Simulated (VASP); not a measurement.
Input of a VASP 6.6.1 run:

Contents of INCAR:

```
SYSTEM = Ti2C
PREC = Accurate ; ENCUT = 520
EDIFF = 1E-6 ; ISMEAR = 0
SIGMA = 0.1 ; LREAL = .False.
LASPH = .True. ; NELM = 80
ALGO = Normal ; ISIF = 2
LWAVE = .False. ; LCHARG = .True.
GGA = PS ; LELF = .True.
LVHAR = .True. ; NBANDS = 21
```

Contents of KPOINTS:

```
Automatic mesh
0
Gamma
  18 18 18
  0 0 0
```

The input POSCAR:

```
Ti2C
1.0
    1.5385369042      0.8882746958      4.8386943943
   -1.5385369042      0.8882746958      4.8386943943
    0.0000000000     -1.7765493916      4.8386943943
Ti C
2 1
Direct
    0.2446156186      0.2446156186      0.2446156186
    0.7553843814      0.7553843814      0.7553843814
    0.5000000000      0.5000000000      0.5000000000
```

Potentials or basis: VASP PAW PBE potentials, release 64 (Ti_sv, C).

Command:

```sh
$ cat potpaw_PBE.64/Ti_sv/POTCAR potpaw_PBE.64/C/POTCAR > POTCAR
$ mpirun -np 1 vasp_std > vasp.out
```

Question: Estimate the band gap on the k mesh.

Answer: Zero (bands 14 and 15 overlap by 0.96 eV).

Question: Predict the pressure.

Answer: -3.8 GPa.

Question: Predict the largest force.

Answer: 0.024 eV/Å.

Forces in eV/Å, atoms in the order of the input:
```
Ti   0.000  0.000  0.024
Ti   0.000  0.000 -0.024
C    0.000  0.000  0.000
```

Caveat: the cell stands under tension; the PAW data sets were made with another functional, which shifts forces and pressure a little.

The PBEsol single point behind this (3 atoms in its input) took 25 min on one MPI rank of Intel Xeon 8259CL. The host was shared with other jobs, which can slow a run.
